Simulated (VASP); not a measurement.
# Si7N (P6_3mc) in VASP: single point with PBE

Aim: the single point of Si7N with PBE.

Program: VASP 6.6.1. These are calculated values, not measurements. Logs are shortened: lines on timing, memory, paths and dates and some standing lists are left out, and cuts for length are marked.

**1. The cell of the first run**

The structure is hexagonal, space group P6_3mc (No. 186). The conventional cell has a = 7.344 Å, b = 7.344 Å, c = 5.905 Å, α = 90.00°, β = 90.00°, γ = 120.00°. Si (site symmetry 3m) has 1 N at 1.90 Å and 3 Si at 2.30 Å within 2.5 Å. Within 3.0 Å of Si (site symmetry m) lie 4 Si at 2.30 to 2.37 Å. Within 2.6 Å of Si (site symmetry m) lie 1 N at 1.96 Å and 3 Si at 2.36 to 2.37 Å. N (site symmetry 3m) has 4 Si at 1.90 to 1.96 Å within 2.5 Å.

**2. Single point, PBE**

INCAR reads:

```
SYSTEM = Si7N
PREC     = Accurate       ! precision mode
ENCUT    = 600            ! plane-wave cutoff, eV
EDIFF    = 1E-6           ! SCF threshold, eV
ISMEAR   = 0              ! smearing method
SIGMA    = 0.1            ! smearing width, eV
LREAL    = .FALSE.        ! projectors in reciprocal space
LASPH    = .TRUE.         ! aspherical terms in the spheres
NELM     = 120            ! most SCF steps
ALGO     = Normal         ! electronic algorithm
ISIF     = 2              ! what is computed and relaxed
LWAVE    = .FALSE.        ! write WAVECAR
LCHARG   = .FALSE.        ! write CHGCAR
GGA      = PE             ! functional
NBANDS   = 47             ! bands
GGA_COMPAT= .FALSE.
```

KPOINTS reads:

```
Automatic mesh
0
G
  3 3 4
  0 0 0
```

POSCAR reads:

```
Si7N
1.0
    7.3437352423      0.0000000000      0.0000000000
   -3.6718676212      6.3598612785      0.0000000000
    0.0000000000      0.0000000000      5.9053585093
Si N
14 2
Direct
    0.3333333333      0.6666666667      0.8230763124
    0.6550859234      0.8275429617      0.0019297991
    0.1724570383      0.8275429617      0.0019297991
    0.1724570383      0.3449140766      0.0019297991
    0.3733729595      0.1866864798      0.8996707478
    0.8133135202      0.6266270405      0.8996707478
    0.8133135202      0.1866864798      0.8996707478
    0.6666666667      0.3333333333      0.3230763124
    0.8275429617      0.6550859234      0.5019297991
    0.3449140766      0.1724570383      0.5019297991
    0.8275429617      0.1724570383      0.5019297991
    0.1866864798      0.3733729595      0.3996707478
    0.1866864798      0.8133135202      0.3996707478
    0.6266270405      0.8133135202      0.3996707478
    0.3333333333      0.6666666667      0.5021220469
    0.6666666667      0.3333333333      0.0021220469
```

Potentials or basis: VASP PAW PBE potentials, release 64 (Si, N).

On the command line:

```sh
> cat potpaw_PBE.64/Si/POTCAR potpaw_PBE.64/N/POTCAR > POTCAR
> mpirun -np 1 vasp_std > vasp.out
```

OUTCAR:

```text
SYSTEM = Si7N
   PREC = Accurate
   ENCUT = 600
   EDIFF = 1E-6
   ISMEAR = 0
   LREAL = .FALSE.
   LASPH = .TRUE.
   NELM = 120
   ISIF = 2
   GGA = PE

 ion  position               nearest neighbor table
   1  0.333  0.667  0.823-  15 1.90   3 2.30   2 2.30   4 2.30  13 3.12  14 3.12  12 3.12
   2  0.655  0.828  0.002-   1 2.30  14 2.36   6 2.37   7 2.37
   3  0.172  0.828  0.002-   1 2.30  13 2.36   6 2.37   5 2.37
   4  0.172  0.345  0.002-   1 2.30  12 2.36   5 2.37   7 2.37
   5  0.373  0.187  0.900-  16 1.96  10 2.36   4 2.37   3 2.37   8 3.12
   6  0.813  0.627  0.900-  16 1.96   9 2.36   2 2.37   3 2.37   8 3.12
   7  0.813  0.187  0.900-  16 1.96  11 2.36   4 2.37   2 2.37   8 3.12
   8  0.667  0.333  0.323-  16 1.90  11 2.30  10 2.30   9 2.30   7 3.12   5 3.12   6 3.12
   9  0.828  0.655  0.502-   8 2.30   6 2.36  14 2.37  13 2.37
  10  0.345  0.172  0.502-   8 2.30   5 2.36  12 2.37  13 2.37
  11  0.828  0.172  0.502-   8 2.30   7 2.36  12 2.37  14 2.37
  12  0.187  0.373  0.400-  15 1.96   4 2.36  10 2.37  11 2.37   1 3.12
  13  0.187  0.813  0.400-  15 1.96   3 2.36   9 2.37  10 2.37   1 3.12
  14  0.627  0.813  0.400-  15 1.96   2 2.36   9 2.37  11 2.37   1 3.12
  15  0.333  0.667  0.502-   1 1.90  13 1.96  14 1.96  12 1.96
  16  0.667  0.333  0.002-   8 1.90   7 1.96   5 1.96   6 1.96

  LATTYP: Found a hexagonal cell.
 ALAT       =     7.3437352423
 C/A-ratio  =     0.8041355406

  Lattice vectors:

 A1 = (   7.3437352423,   0.0000000000,   0.0000000000)
 A2 = (  -3.6718676212,   6.3598612785,   0.0000000000)
 A3 = (   0.0000000000,   0.0000000000,   5.9053585093)

Analysis of symmetry for initial positions (statically):
=====================================================================
 Subroutine PRICEL returns:
 Original cell was already a primitive cell.

 Routine SETGRP: Setting up the symmetry group for a
 hexagonal supercell.

 Subroutine GETGRP returns: Found 12 space group operations
 (whereof  6 operations were pure point group operations)
 out of a pool of 24 trial point group operations.

The static configuration has the point symmetry C_3v.
 The point group associated with its full space group is C_6v.

Analysis of symmetry for dynamics (positions and initial velocities):
=====================================================================
 Subroutine PRICEL returns:
 Original cell was already a primitive cell.

 Routine SETGRP: Setting up the symmetry group for a
 hexagonal supercell.

 Subroutine GETGRP returns: Found 12 space group operations
 (whereof  6 operations were pure point group operations)
 out of a pool of 24 trial point group operations.

The dynamic configuration has the point symmetry C_3v.
 The point group associated with its full space group is C_6v.

[... 120 lines left out ...]
   PSTRESS=    0.0 pullay stress
   NELECT =      66.0000    total number of electrons
   NUPDOWN=      -1.0000    fix difference up-down
   EMIN   =  10.00;   EMAX   =-10.00  energy-range for DOS
   EFERMI =   0.00;   METHOD = LEGACY
   ISMEAR =     0;   SIGMA  =   0.10  broadening in eV -4-tet -1-fermi 0-gaus
   EFERMI_NEDOS =   21; number of points for ismear=-14 and -15
   IALGO  =     38    algorithm
   IMIX   =      4    mixing-type and parameters
     AMIX     =   0.40;   BMIX     =  1.00
     AMIX_MAG =   1.60;   BMIX_MAG =  1.00
  volume/ion in A,a.u.               =      17.24       116.33
  Fermi-wavevector in a.u.,A,eV,Ry     =   1.016372  1.920664 14.054970  1.033011
  Thomas-Fermi vector in A             =   2.149711
   LORBIT       =      0    0 simple, 1 ext, 2 COOP (PROOUT), +10 PAW based schemes
   GGA     = PE    functional components
   LHFCALC =     F    Hartree Fock is set to
   AEXX    =    0.0000 exact exchange contribution
   IVDW    =     0    specifies the selected vdW correction
   LEPSILON=     F    determine dielectric tensor
   LRPA    =     F    only Hartree local field effects (RPA)
 non-spin polarized calculation
 Gauss-broadening in eV      SIGMA  =   0.10
  energy-cutoff  :      600.00
  volume of cell :      275.81
 maximum number of plane-waves:      9228
 NGX is ok and might be reduce to    60

 number of electron      66.0000000 magnetization

 Free energy of the ion-electron system (eV)
  ---------------------------------------------------
  ext. energy  EPLUGINS =         0.00000000
  ---------------------------------------------------
  free energy    TOTEN  =       -91.45750048 eV

  energy without entropy =      -91.44559245  energy(sigma->0) =      -91.45154646

 E-fermi :   6.9864     XC(G=0):  -9.8784

 val. band max:        6.9548363741   @ k =   0.3333  -0.0000   0.0000
 cond. band min:       7.0822213451   @ k =   0.0000   0.0000   0.0000
 fundamental gap:      0.1273849709
 Fermi energy:         6.9863637624

 k-point     1 :       0.0000    0.0000    0.0000
  band No.  band energies     occupation
      1     -10.2644      2.00000
      2     -10.1433      2.00000
      3      -4.6218      2.00000
      4      -3.4053      2.00000
      5      -3.4053      2.00000
      6      -3.2338      2.00000
[... 421 lines left out ...]
     44      10.3055      0.00000
     45      10.6234      0.00000
 [bands above 45 left out]

------------------------ aborting loop because EDIFF is reached ----------------------------------------

  FORCE on cell =-STRESS in cart. coord.  units (eV):
  Direction    XX          YY          ZZ          XY          YZ          ZX
  --------------------------------------------------------------------------------------
  -------------------------------------------------------------------------------------
  Total       -0.2941105     -0.2941105      0.9723929      0.0000000     -0.0000000      0.0000000
  in kB       -1.7084809     -1.7084809      5.6486081      0.0000000     -0.0000000      0.0000000
  external PRESSURE =       0.7438821 kB  Pullay stress =       0.0000000 kB

 VOLUME and BASIS-vectors are now :
 -----------------------------------------------------------------------------
  energy-cutoff  :      600.00
  volume of cell :      275.81
      direct lattice vectors                 reciprocal lattice vectors
     7.343735242  0.000000000  0.000000000     0.136170486  0.078618067  0.000000000
    -3.671867621  6.359861279  0.000000000     0.000000000  0.157236134  0.000000000
     0.000000000  0.000000000  5.905358509     0.000000000  0.000000000  0.169337729

 POSITION                                       TOTAL-FORCE (eV/Angst)
 -----------------------------------------------------------------------------------
     -0.00000      4.23991      4.86056         0.000000     -0.000000     -0.103891
      1.77215      5.26306      0.01140         0.070662      0.040797      0.004223
     -1.77215      5.26306      0.01140        -0.070662      0.040797      0.004223
     -0.00000      2.19361      0.01140         0.000000     -0.081593      0.004223
      2.05646      1.18730      5.31288        -0.043187     -0.024934      0.023126
      3.67187      3.98526      5.31288        -0.000000      0.049868      0.023126
[... 8 lines left out ...]
     -0.00000      4.23991      2.96521         0.000000     -0.000000      0.021842
      3.67187      2.11995      0.01253         0.000000     -0.000000      0.021842
 -----------------------------------------------------------------------------------
    total drift:                                0.000000     -0.000000      0.000085

  FREE ENERGIE OF THE ION-ELECTRON SYSTEM (eV)
  ---------------------------------------------------
  free  energy   TOTEN  =       -91.4575004750 eV

  energy  without entropy=      -91.4455924481  energy(sigma->0) =      -91.45154646
```

Wall time 3.5 min (1 thread of Intel Xeon (Emerald Rapids), shared host); peak memory 0.47 GiB.

What came out:

```yaml
Free_energy: -91.4575 eV
Pressure: 0.1 GPa
Largest_force: 0.104 eV/Å
Band_gap_on_the_k_mesh: zero (bands 33 and 34 overlap by 1.76 eV)
```

Forces on the atoms (eV/Å):
```
Si   0.000  0.000 -0.104
Si   0.071  0.041  0.004
Si  -0.071  0.041  0.004
Si   0.000 -0.082  0.004
Si  -0.043 -0.025  0.023
Si   0.000  0.050  0.023
Si   0.043 -0.025  0.023
Si   0.000  0.000 -0.104
Si   0.000  0.082  0.004
Si  -0.071 -0.041  0.004
Si   0.071 -0.041  0.004
Si   0.000 -0.050  0.023
Si  -0.043  0.025  0.023
Si   0.043  0.025  0.023
N    0.000  0.000  0.022
N    0.000  0.000  0.022
```

Stress tensor (GPa, compression positive):
```
-0.17  0.00  0.00
 0.00 -0.17  0.00
 0.00  0.00  0.56
```

The gap in the log of VASP goes by the Fermi energy; the results here count the filled bands.